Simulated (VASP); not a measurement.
Zr2N, 6 atoms in the cell. Symmetry: P4_2/mnm, No. 136, tetragonal system. The conventional cell has a = 5.413 Å, b = 5.413 Å, c = 3.308 Å, α = 90.00°, β = 90.00°, γ = 90.00°. Within 3.0 Å of Zr (site symmetry m2m) lie 3 N at 2.27 Å. Within 3.0 Å of N (site symmetry mmm) lie 6 Zr at 2.27 Å. 

* Program: VASP 6.6.1
* Task: relaxation of cell and atoms
* Functional: PBEsol
* Potentials or basis: VASP PAW PBE potentials, release 64 (Zr_sv, N)
* Cutoff: 600 eV
* k mesh: 4 × 4 × 6
* Occupations: gaussian, width 0.1 eV
* Spin: no spin polarisation
* Dipole correction: no
* Further INCAR settings: ALGO = Normal; EDIFF = 1e-07; IBRION = 2; EDIFFG = -0.01; NSW = 80; ISIF = 3

Potentials or basis: VASP PAW PBE potentials, release 64 (Zr_sv, N).

The run is started by

```bash
$ cat potpaw_PBE.64/Zr_sv/POTCAR potpaw_PBE.64/N/POTCAR > POTCAR
$ mpirun -np 1 vasp_std > vasp.out
```

Hardware: 1 thread of AMD EPYC 9R45 96-Core Processor (Zen 5), with other jobs on the host.

**Question.** How long does it take, and how much memory?

**Answer.** Run time: 4.4 min on 1 thread of AMD EPYC 9R45 96-Core Processor (Zen 5), with other jobs on the host, peak memory 0.26 GiB. Counts: scf iterations 71, k points 24, ion steps 8.
